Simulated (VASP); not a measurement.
## Li: single point with PBEsol

Crystal: Li.

```
CELL_PARAMETERS angstrom
0.00000 2.00303 2.00303
2.00303 0.00000 2.00303
2.00303 2.00303 0.00000
ATOMIC_POSITIONS crystal
Li 0.00000 0.00000 0.00000
```

This isn't the form of Li at room conditions, which is bcc.

- Program: VASP 6.6.1
- Task: single point
- Functional: PBEsol
- Potentials or basis: VASP PAW PBE potentials, release 64 (Li_sv)
- Cutoff: 750 eV
- k mesh: 18 × 18 × 18
- Occupations: gaussian, width 0.1 eV
- Spin: no spin polarisation
- Dipole correction: no
- Further INCAR settings: ALGO = Normal; EDIFF = 1e-06; NBANDS = 8

```json
{
 "Pressure": "4.4 GPa",
 "Band gap on the k mesh": "zero (an odd number of electrons rules out a gap without spin polarisation)"
}
```

Levels at points of the mesh, in eV from the Fermi level:
```
           k point  band 1  band 2  band 3  band 4  band 5  band 6  band 7
(0.00, 0.00, 0.00)  -45.53   -3.84   16.88   16.88   16.88   21.15   21.15
(0.50, 0.00, 0.00)  -45.49   -0.13    3.77   14.84   14.84   19.19   19.19
(0.50, 0.50, 0.00)  -45.47    1.71    5.61    9.84    9.84   12.25   18.79
```

Run time: 45 s on 1 thread of Intel Xeon 8481C, on a shared host, peak memory 0.17 GiB.

Caveat: the cell stands under pressure; the PAW data sets were made with another functional, which shifts forces and pressure a little.
